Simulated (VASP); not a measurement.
# Ga2SiS in VASP: further runs

Runs on Ga2SiS. Level: PBE. Tasks: single point, relaxation of cell and atoms.

Everything below comes from runs of VASP 6.6.1. Logs are shortened: lines on timing, memory, paths and dates and some standing lists are left out, and cuts for length are marked.

**1. The cell of the first run**

The structure is orthorhombic, space group Cmmm (No. 65). The conventional cell has a = 7.049 Å, b = 7.070 Å, c = 3.402 Å, α = 90.00°, β = 90.00°, γ = 90.00°. Within 3.6 Å of Ga (site symmetry 2/m) lie 2 Si at 2.50 Å and 2 S at 2.50 Å and 6 Ga at 3.40 to 3.54 Å. Within 3.6 Å of Si (site symmetry mmm) lie 4 Ga at 2.50 Å and 2 Si at 3.40 Å and 4 S at 3.52 to 3.54 Å. S (site symmetry mmm) has 4 Ga at 2.50 Å and 2 S at 3.40 Å and 4 Si at 3.52 to 3.54 Å within 3.6 Å.

The cell was generated, and may not be a known phase.

**2. Single point, PBE**

Contents of INCAR:

```
SYSTEM = Ga2SiS
PREC = Accurate ; ENCUT = 500
EDIFF = 1E-6 ; ISMEAR = 0
SIGMA = 0.15 ; LREAL = .False.
LASPH = .True. ; NELM = 120
ALGO = Normal ; ISIF = 2
LWAVE = .False. ; LCHARG = .True.
GGA = PE ; LELF = .True.
LVHAR = .True. ; NBANDS = 26
GGA_COMPAT = .False.
```

Contents of KPOINTS:

```
Automatic mesh
0
Gamma
  4 4 3
  0 0 0
```

Contents of POSCAR:

```
Ga2SiS
1.0
    3.5350120833     -3.5244022700      0.0000000000
    3.5350120833      3.5244022700      0.0000000000
    0.0000000000      0.0000000000      3.4023060459
Ga Si S
2 1 1
Direct
    0.0000000000      0.5000000000      0.0000000000
    0.5000000000      0.0000000000      0.0000000000
    0.0000000000      0.0000000000      0.0000000000
    0.5000000000      0.5000000000      0.0000000000
```

Potentials or basis: VASP PAW PBE potentials, release 64 (Ga_d, Si, S).

Started as:

```sh
$ cat potpaw_PBE.64/Ga_d/POTCAR potpaw_PBE.64/Si/POTCAR potpaw_PBE.64/S/POTCAR > POTCAR
$ mpirun -np 1 vasp_std > vasp.out
```

OUTCAR:

```text
SYSTEM = Ga2SiS
   PREC = Accurate
   ENCUT = 500
   EDIFF = 1E-6
   ISMEAR = 0
   LREAL = .False.
   LASPH = .True.
   NELM = 120
   ISIF = 2
   GGA = PE

 ion  position               nearest neighbor table
   1  0.000  0.500  0.000-   3 2.50   4 2.50   3 2.50   4 2.50
   2  0.500  0.000  0.000-   3 2.50   4 2.50   4 2.50   3 2.50
   3  0.000  0.000  0.000-   1 2.50   2 2.50   1 2.50   2 2.50
   4  0.500  0.500  0.000-   1 2.50   2 2.50   2 2.50   1 2.50

  LATTYP: Found a base centered orthorhombic cell.
 ALAT       =     7.0488045400
 B/A-ratio  =     1.0030103866
 C/A-ratio  =     0.4826784495

  Lattice vectors:

 A1 = (  -3.5350120833,  -3.5244022700,   0.0000000000)
 A2 = (   3.5350120833,  -3.5244022700,   0.0000000000)
 A3 = (   0.0000000000,   0.0000000000,   3.4023060459)

Analysis of symmetry for initial positions (statically):
=====================================================================
 Subroutine PRICEL returns:
 Original cell was already a primitive cell.

 Routine SETGRP: Setting up the symmetry group for a
 base centered orthorhombic supercell.

 Subroutine GETGRP returns: Found  8 space group operations
 (whereof  8 operations were pure point group operations)
 out of a pool of  8 trial point group operations.

The static configuration has the point symmetry D_2h.

Analysis of symmetry for dynamics (positions and initial velocities):
=====================================================================
 Subroutine PRICEL returns:
 Original cell was already a primitive cell.

 Routine SETGRP: Setting up the symmetry group for a
 base centered orthorhombic supercell.

 Subroutine GETGRP returns: Found  8 space group operations
 (whereof  8 operations were pure point group operations)
 out of a pool of  8 trial point group operations.

The dynamic configuration has the point symmetry D_2h.

 Subroutine INISYM returns: Found  8 space group operations
 (whereof  8 operations are pure point group operations),
 and found     1 'primitive' translations

----------------------------------------------------------------------------------------

                                     Primitive cell

  volume of cell :      84.7773

  direct lattice vectors                    reciprocal lattice vectors
     3.535012083 -3.524402270  0.000000000     0.141442232 -0.141868028  0.000000000
     3.535012083  3.524402270  0.000000000     0.141442232  0.141868028  0.000000000
     0.000000000  0.000000000  3.402306046     0.000000000  0.000000000  0.293918297

  length of vectors
     4.991765398  4.991765398  3.402306046     0.200330832  0.200330832  0.293918297

  position of ions in fractional coordinates (direct lattice)
     1.000000000  0.500000000  0.000000000
     0.500000000  1.000000000  0.000000000
     0.000000000  0.000000000  0.000000000
     0.500000000  0.500000000  0.000000000

  ion indices of the primitive-cell ions
   primitive index   ion index
                 1           1
                 2           2
                 3           3
                 4           4

----------------------------------------------------------------------------------------

 KPOINTS: Automatic mesh

Automatic generation of k-mesh.
 Grid dimensions read from file:
 generate k-points for:    4    4    3

 Generating k-lattice:

  Cartesian coordinates                     Fractional coordinates (reciprocal lattice)
     0.035360558 -0.035467007  0.000000000     0.250000000 -0.000000000  0.000000000
     0.035360558  0.035467007  0.000000000    -0.000000000  0.250000000  0.000000000
     0.000000000  0.000000000  0.097972766     0.000000000  0.000000000  0.333333333

  Length of vectors
     0.050082708  0.050082708  0.097972766

  Shift w.r.t. Gamma in fractional coordinates (k-lattice)
     0.000000000  0.000000000  0.000000000

 Subroutine IBZKPT returns following result:
 ===========================================

 Found     14 irreducible k-points:

 Following reciprocal coordinates:
            Coordinates               Weight
  0.000000  0.000000  0.000000      1.000000
  0.250000  0.000000  0.000000      4.000000
  0.500000  0.000000  0.000000      2.000000
  0.250000  0.250000  0.000000      2.000000
  0.500000  0.250000  0.000000      4.000000
 -0.250000  0.250000  0.000000      2.000000
  0.500000  0.500000  0.000000      1.000000
  0.000000  0.000000  0.333333      2.000000
  0.250000  0.000000  0.333333      8.000000
  0.500000  0.000000  0.333333      4.000000
  0.250000  0.250000  0.333333      4.000000
  0.500000  0.250000  0.333333      8.000000
 -0.250000  0.250000  0.333333      4.000000
  0.500000  0.500000  0.333333      2.000000
   k-points           NKPTS =     14   k-points in BZ     NKDIM =     14   number of bands    NBANDS=     26
   number of dos      NEDOS =    301   number of ions     NIONS =      4
   total plane-waves  NPLWV =  36288
   dimension x,y,z NGX =    36 NGY =   36 NGZ =   28
   dimension x,y,z NGXF=    72 NGYF=   72 NGZF=   56
   ions per type =               2   1   1
   NGX,Y,Z   is equivalent  to a cutoff of  11.99, 11.99, 13.68 a.u.
   NGXF,Y,Z  is equivalent  to a cutoff of  23.98, 23.98, 27.36 a.u.
 SYSTEM =  Ga2SiS
   PREC   = accura    normal or accurate (medium, high low for compatibility)
   ISTART =      0    job   : 0-new  1-cont  2-samecut
   ICHARG =      2    charge: 1-file 2-atom 10-const
   ISPIN  =      1    spin polarized calculation?
   LNONCOLLINEAR =      F non collinear calculations
   LSORBIT =      F    spin-orbit coupling
   LASPH  =      T    aspherical Exc in radial PAW
   ENCUT  =  500.0 eV  36.75 Ry    6.06 a.u.   9.10  9.10  6.20*2*pi/ulx,y,z
   NELM   =    120;   NELMIN=  2; NELMDL= -5     # of ELM steps
   EDIFF  = 0.1E-05   stopping-criterion for ELM
   LREAL  =      F    real-space projection
   EDIFFG = 0.1E-04   stopping-criterion for IOM
   NSW    =      0    number of steps for IOM
   IBRION =     -1    ionic relax: 0-MD 1-quasi-New 2-CG
   NFREE  =      0    steps in history (QN), initial steepest desc. (CG)
   ISIF   =      2    stress and relaxation
   ISYM   =      2    0-nonsym 1-usesym 2-fastsym
   POTIM  = 0.5000    time-step for ionic-motion
   TEBEG  =    0.0;   TEEND  =   0.0 temperature during run
   PSTRESS=    0.0 pullay stress
   NELECT =      36.0000    total number of electrons
   NUPDOWN=      -1.0000    fix difference up-down
   EMIN   =  10.00;   EMAX   =-10.00  energy-range for DOS
   EFERMI =   0.00;   METHOD = LEGACY
   ISMEAR =     0;   SIGMA  =   0.15  broadening in eV -4-tet -1-fermi 0-gaus
   EFERMI_NEDOS =   21; number of points for ismear=-14 and -15
   IALGO  =     38    algorithm
   IMIX   =      4    mixing-type and parameters
     AMIX     =   0.40;   BMIX     =  1.00
     AMIX_MAG =   1.60;   BMIX_MAG =  1.00
  volume/ion in A,a.u.               =      21.19       143.03
  Fermi-wavevector in a.u.,A,eV,Ry     =   1.230502  2.325312 20.601068  1.514136
  Thomas-Fermi vector in A             =   2.365348
   LORBIT       =      0    0 simple, 1 ext, 2 COOP (PROOUT), +10 PAW based schemes
   GGA     = PE    functional components
   LHFCALC =     F    Hartree Fock is set to
   AEXX    =    0.0000 exact exchange contribution
   IVDW    =     0    specifies the selected vdW correction
   LEPSILON=     F    determine dielectric tensor
   LRPA    =     F    only Hartree local field effects (RPA)
 non-spin polarized calculation
 Gauss-broadening in eV      SIGMA  =   0.15
  energy-cutoff  :      500.00
  volume of cell :       84.78
 maximum number of plane-waves:      2165
   NGX = 19   NGY = 19   NGZ = 13

 number of electron      35.9999974 magnetization

 Free energy of the ion-electron system (eV)
  ---------------------------------------------------
  ext. energy  EPLUGINS =         0.00000000
  ---------------------------------------------------
  free energy    TOTEN  =       -14.68014437 eV

  energy without entropy =      -14.66289894  energy(sigma->0) =      -14.67152166

 E-fermi :   4.2538     XC(G=0):  -9.7987

 val. band max:        4.2533230840   @ k =   0.5000   0.5000   0.3333
 cond. band min:       4.2783112854   @ k =   0.5000   0.5000   0.0000
 fundamental gap:      0.0249882014
 Fermi energy:         4.2538233907

 k-point     1 :       0.0000    0.0000    0.0000
  band No.  band energies     occupation
      1     -10.7768      2.00000
      2     -10.5758      2.00000
      3     -10.5153      2.00000
      4     -10.4362      2.00000
      5     -10.4354      2.00000
      6     -10.4232      2.00000
[... 18 lines left out ...]
     25      13.3903      0.00000
     26      13.5330      0.00000

 k-point     2 :       0.2500    0.0000    0.0000
  band No.  band energies     occupation
      1     -10.7094      2.00000
      2     -10.5560      2.00000
      3     -10.5231      2.00000
      4     -10.4345      2.00000
      5     -10.4336      2.00000
      6     -10.4269      2.00000
[... 18 lines left out ...]
     25      12.5714      0.00000
     26      12.7061      0.00000

 k-point     3 :       0.5000    0.0000    0.0000
  band No.  band energies     occupation
      1     -10.6269      2.00000
      2     -10.5498      2.00000
      3     -10.5015      2.00000
      4     -10.4752      2.00000
      5     -10.4324      2.00000
      6     -10.4308      2.00000
[... 18 lines left out ...]
     25      11.5944      0.00000
     26      11.7409      0.00000

 k-point     4 :       0.2500    0.2500    0.0000
  band No.  band energies     occupation
      1     -10.6490      2.00000
      2     -10.5385      2.00000
      3     -10.5314      2.00000
      4     -10.4397      2.00000
      5     -10.4344      2.00000
      6     -10.4267      2.00000
[... 18 lines left out ...]
     25      11.5335      0.00000
     26      12.3375      0.00000

 k-point     5 :       0.5000    0.2500    0.0000
  band No.  band energies     occupation
      1     -10.5809      2.00000
      2     -10.5511      2.00000
      3     -10.4907      2.00000
      4     -10.4677      2.00000
      5     -10.4408      2.00000
      6     -10.4299      2.00000
[... 18 lines left out ...]
     25      10.7330      0.00000
     26      11.2081      0.00000

 k-point     6 :      -0.2500    0.2500    0.0000
  band No.  band energies     occupation
      1     -10.6486      2.00000
      2     -10.5380      2.00000
      3     -10.5317      2.00000
      4     -10.4391      2.00000
      5     -10.4351      2.00000
      6     -10.4271      2.00000
[... 18 lines left out ...]
     25      11.5512      0.00000
     26      12.3371      0.00000

 k-point     7 :       0.5000    0.5000    0.0000
  band No.  band energies     occupation
      1     -10.5532      2.00000
      2     -10.5524      2.00000
      3     -10.4603      2.00000
      4     -10.4590      2.00000
      5     -10.4449      2.00000
      6     -10.4337      2.00000
[... 18 lines left out ...]
     25       9.5329      0.00000
     26       9.5486      0.00000

 k-point     8 :       0.0000    0.0000    0.3333
  band No.  band energies     occupation
      1     -10.7354      2.00000
      2     -10.5464      2.00000
      3     -10.4604      2.00000
      4     -10.4595      2.00000
      5     -10.4586      2.00000
      6     -10.4347      2.00000
[... 18 lines left out ...]
     25       9.7654      0.00000
     26      13.4663      0.00000

 k-point     9 :       0.2500    0.0000    0.3333
  band No.  band energies     occupation
      1     -10.6718      2.00000
      2     -10.5262      2.00000
      3     -10.4707      2.00000
      4     -10.4574      2.00000
      5     -10.4559      2.00000
      6     -10.4388      2.00000
[... 18 lines left out ...]
     25      11.0316      0.00000
     26      11.4549      0.00000

 k-point    10 :       0.5000    0.0000    0.3333
  band No.  band energies     occupation
      1     -10.5900      2.00000
      2     -10.5017      2.00000
      3     -10.4733      2.00000
      4     -10.4695      2.00000
      5     -10.4541      2.00000
      6     -10.4513      2.00000
[... 18 lines left out ...]
     25      11.3053      0.00000
     26      11.5409      0.00000

 k-point    11 :       0.2500    0.2500    0.3333
  band No.  band energies     occupation
      1     -10.6140      2.00000
      2     -10.5119      2.00000
      3     -10.4807      2.00000
      4     -10.4642      2.00000
      5     -10.4491      2.00000
      6     -10.4466      2.00000
[... 18 lines left out ...]
     25      11.5540      0.00000
     26      11.9620      0.00000

 k-point    12 :       0.5000    0.2500    0.3333
  band No.  band energies     occupation
      1     -10.5421      2.00000
      2     -10.5049      2.00000
      3     -10.4733      2.00000
      4     -10.4649      2.00000
      5     -10.4634      2.00000
      6     -10.4557      2.00000
[... 18 lines left out ...]
     25      11.9430      0.00000
     26      12.4926      0.00000

 k-point    13 :      -0.2500    0.2500    0.3333
  band No.  band energies     occupation
      1     -10.6136      2.00000
      2     -10.5113      2.00000
      3     -10.4810      2.00000
      4     -10.4635      2.00000
      5     -10.4495      2.00000
      6     -10.4471      2.00000
[... 18 lines left out ...]
     25      11.5707      0.00000
     26      11.9816      0.00000

 k-point    14 :       0.5000    0.5000    0.3333
  band No.  band energies     occupation
      1     -10.5092      2.00000
      2     -10.5083      2.00000
      3     -10.4714      2.00000
      4     -10.4614      2.00000
      5     -10.4565      2.00000
      6     -10.4553      2.00000
[... 18 lines left out ...]
     25      10.2186      0.00000
     26      10.2993      0.00000

------------------------ aborting loop because EDIFF is reached ----------------------------------------

  FORCE on cell =-STRESS in cart. coord.  units (eV):
  Direction    XX          YY          ZZ          XY          YZ          ZX
  --------------------------------------------------------------------------------------
  -------------------------------------------------------------------------------------
  Total       -0.1008914      0.0416396     -0.0602864      0.0000000      0.0000000      0.0000000
  in kB       -1.9067122      0.7869326     -1.1393324      0.0000000      0.0000000      0.0000000
  external PRESSURE =      -0.7530373 kB  Pullay stress =       0.0000000 kB

 VOLUME and BASIS-vectors are now :
 -----------------------------------------------------------------------------
  energy-cutoff  :      500.00
  volume of cell :       84.78
      direct lattice vectors                 reciprocal lattice vectors
     3.535012083 -3.524402270  0.000000000     0.141442232 -0.141868028  0.000000000
     3.535012083  3.524402270  0.000000000     0.141442232  0.141868028  0.000000000
     0.000000000  0.000000000  3.402306046     0.000000000  0.000000000  0.293918297

 POSITION                                       TOTAL-FORCE (eV/Angst)
 -----------------------------------------------------------------------------------
      1.76751      1.76220      0.00000         0.000000      0.000000      0.000000
      1.76751     -1.76220      0.00000        -0.000000     -0.000000      0.000000
      0.00000      0.00000      0.00000         0.000000      0.000000      0.000000
      3.53501      0.00000      0.00000         0.000000      0.000000      0.000000
 -----------------------------------------------------------------------------------
    total drift:                               -0.000000     -0.000000     -0.000000

  FREE ENERGIE OF THE ION-ELECTRON SYSTEM (eV)
  ---------------------------------------------------
  free  energy   TOTEN  =       -14.6801443743 eV

  energy  without entropy=      -14.6628989441  energy(sigma->0) =      -14.67152166
```

It took 18 s on 1 thread of Intel Xeon 8481C, shared host; peak memory 0.19 GiB.

Results:

- Free energy: -14.6801 eV
- Pressure: -0.1 GPa
- Band gap on the k mesh: zero (bands 18 and 19 overlap by 3.63 eV)

Stress tensor (GPa, compression positive):
```
-0.19  0.00  0.00
 0.00  0.08  0.00
 0.00  0.00 -0.11
```

Levels at points of the mesh, in eV from the Fermi level:
| k point | band 15 | band 16 | band 17 | band 18 | band 19 | band 20 | band 21 | band 22 |
| --- | --- | --- | --- | --- | --- | --- | --- | --- |
| (0.00, 0.00, 0.00) | -4.78 | -1.28 | -1.23 | -0.51 | -0.47 | 3.13 | 4.69 | 5.50 |
| (0.50, 0.00, 0.00) | -4.34 | -2.77 | -0.24 | 0.63 | 2.39 | 2.97 | 5.73 | 5.98 |
| (0.50, 0.50, 0.00) | -0.05 | 0.02 | 0.05 | 2.77 | 3.36 | 3.68 | 3.79 | 4.69 |

Caveat: the k points lie up to 0.62 Å⁻¹ apart, too coarse for converged energies and pressures of a metal.

(Part 1 of 3 ends here.)

The gap in the log of VASP goes by the Fermi energy; the results here count the filled bands.